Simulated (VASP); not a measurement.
# CaS: single point with PBE

The system is CaS.

```
Ca S
1.0
     0.00000    2.85237    2.85237
     2.85237    0.00000    2.85237
     2.85237    2.85237    0.00000
Ca S
1 1
Direct
  0.00028 0.99907 0.00064
  0.49965 0.50116 0.49920
```

| Property | Result |
| --- | --- |
| Program | VASP 6.6.1 |
| Task | single point |
| Functional | PBE |
| Potentials or basis | VASP PAW PBE potentials, release 64 (Ca_sv, S) |
| Cutoff | 400 eV |
| k mesh | 1 × 1 × 1, shifted |
| Occupations | gaussian, width 0.1 eV |
| Spin | no spin polarisation |
| Dipole correction | no |
| Further INCAR settings | ALGO = Normal; EDIFF = 1e-06; NBANDS = 15 |

```yaml
Pressure: -9.7 GPa
Largest_force: 0.056 eV/Å
Band_gap_on_the_k_mesh: 6.54 eV, direct
```

Forces in eV/Å, atoms in the order of the input:
```
Ca   0.014 -0.044  0.031
S   -0.014  0.044 -0.031
```

Levels at points of the mesh, in eV from the valence-band top:
```csv
k point,band 4,band 5,band 6,band 7,band 8,band 9,band 10,band 11,band 12,band 13
"(0.00, 0.00, 0.50)",-18.61,-9.43,-1.88,0.00,0.00,6.54,7.51,7.70,7.70,9.58
"(0.50, 0.00, 0.00)",-18.61,-9.43,-1.88,0.00,0.00,6.54,7.51,7.70,7.70,9.58
"(0.00, 0.50, 0.00)",-18.61,-9.43,-1.88,0.00,0.00,6.54,7.51,7.70,7.70,9.58
"(0.50, 0.50, 0.50)",-18.61,-9.43,-1.88,0.00,0.00,6.54,7.51,7.70,7.70,9.58
```

It took 2.4 s on 1 thread of Intel(R) Xeon(R) 6975P-C (Granite Rapids) (shared host), peak memory 0.14 GiB.

Caveat: the k points lie up to 1.91 Å⁻¹ apart. A k mesh can miss the band edges.
